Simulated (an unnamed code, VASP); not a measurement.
# ZrO2: VASP beside the unnamed code

The input INCAR:

```
PREC = Accurate
ENCUT = 600
EDIFF = 1E-6
ISMEAR = 0
SIGMA = 0.028000000000000004
LREAL = False
LASPH = True
NELM = 120
ALGO = Normal
ISIF = 2
LWAVE = False
LCHARG = False
GGA = PE
NBANDS = 19
GGA_COMPAT = False
```

Contents of KPOINTS:

```
Automatic mesh
0
Gamma
  9 9 9
```

File POSCAR:

```
ZrO2
1.0
    0.0000000000      2.5450727058      2.5450727058
    2.5450727058      0.0000000000      2.5450727058
    2.5450727058      2.5450727058      0.0000000000
Zr O
1 2
Direct
    0.0000000000      0.0000000000      0.0000000000
    0.7500000000      0.7500000000      0.7500000000
    0.2500000000      0.2500000000      0.2500000000
```

The input input.yaml:

```yaml
crystal:
  lattice:
    - [0.0, 2.5450727058, 2.5450727058]
    - [2.5450727058, 0.0, 2.5450727058]
    - [2.5450727058, 2.5450727058, 0.0]
  atoms:
    - { symbol: Zr, position: [0.0, 0.0, 0.0] }
    - { symbol: O, position: [0.75, 0.75, 0.75] }
    - { symbol: O, position: [0.25, 0.25, 0.25] }
hamiltonian:
  xc: pbe
  pseudopotentials: { kind: paw }
kpoints:
  mp_grid: { grid: [9, 9, 9] }
scf:
  occupations: { method: gaussian, width: 0.028 }
output:
  forces: true
  stress: true
  eigenvalues: true
  write_density: true
  write_potential: true
  elf: true
  volumetric_format: npy
```

Alike in both runs: task single point; functional PBE; k mesh 9 × 9 × 9; occupations gaussian, width 0.028 eV; no spin polarisation.

|  | VASP | unnamed code |
| --- | --- | --- |
| version | VASP 6.6.1 | unnamed code |
| potentials or method | VASP PAW PBE potentials, release 64 (Zr_sv, O) | unnamed-code PAW |
| plane-wave cutoff (eV) | 600 | 420 |
| valence electrons in the cell | 24 | 24 |

```csv
,VASP,unnamed code,unnamed code less VASP
gap on the k mesh at the Fermi level (eV),3.40,3.41,+0.006
least direct gap on the mesh (eV),3.88,3.89,+0.008
pressure (GPa),3.8,3.7,-0.08
```

Noted on the unnamed code's run: odd divisions of the mesh miss points on the zone boundary, where band edges often lie, so the gap on the mesh can be too wide.

Time and hardware:

|  | VASP | unnamed code |
| --- | --- | --- |
| wall time | not given | 0.5 s |
| run on | 1 core | 2 threads |
| processor | Intel Xeon 8259CL | AMD EPYC 9R45 (Zen 5) |
| launch command | `mpirun -np 1 vasp_std > vasp.out` | `dft run input.yaml --threads 2 --pin off --max-ram 5632MiB --backend cpu --events-out ev --progress --plain --runs-dir out` |

Each time is that of a single run on a shared host, so it is rough. A time includes anything else that the run computed. The unnamed code was a development build.
